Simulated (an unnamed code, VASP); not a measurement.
**One calculation of HfBF, two programs**

```xyz
6
Lattice="3.5165 0.0000 0.0000 0.0000 3.5165 0.0000 0.0000 0.0000 6.6713" Properties=species:S:1:pos:R:3 pbc="T T T"
Hf    1.7582    1.7582    0.0000
Hf    0.0000    0.0000    0.0000
B     1.7582    0.0000    1.6550
B     0.0000    1.7582    5.0162
F     0.0000    1.7582    2.3179
F     1.7582    0.0000    4.3533
```

Change from the starting cell: species swapped into the TmTiGe type (P4/nmm, No. 129).

Alike in both runs: task relaxation of cell and atoms; functional PBE; k mesh 6 × 6 × 4; occupations gaussian, width 0.1 eV; no spin polarisation.

|  | VASP | unnamed code |
| --- | --- | --- |
| version | VASP 6.6.1 | unnamed code |
| potentials or method | VASP PAW PBE potentials, release 64 (Hf_pv, B, F) | scalar-relativistic, plane waves, PAW |
| plane-wave cutoff (eV) | 600 | 420 |
| valence electrons in the cell | 40 | 72 |

```csv
,VASP,unnamed code,unnamed code less VASP
"gap on the k mesh at the Fermi level, each at its own relaxed structure (eV)",none,none,-
relaxed volume (Å³/atom),13.44,13.92,+0.485
relaxed length of the cell vector where the two differ most in proportion (Å),4.390,4.447,+0.0571
```

A gap of «none» marks a metal or a gap that the smearing closes. VASP's potentials hold 40 valence electrons a cell and the unnamed code's 72, so a difference there can come from the potentials and not from the codes.

Neither program's run includes spin-orbit coupling.

Time and hardware:

- unnamed code: 263 s of wall time on 1 thread of an Arm Neoverse V1, started by `dft run input.yaml --threads 1 --pin off --max-ram 2560MiB --backend cpu --events-out ev --progress --plain --runs-dir out`.

Each run was timed once on a shared host, so it is rough. The unnamed code's time covers its whole relaxation, of 27 steps. The unnamed code was a development build.
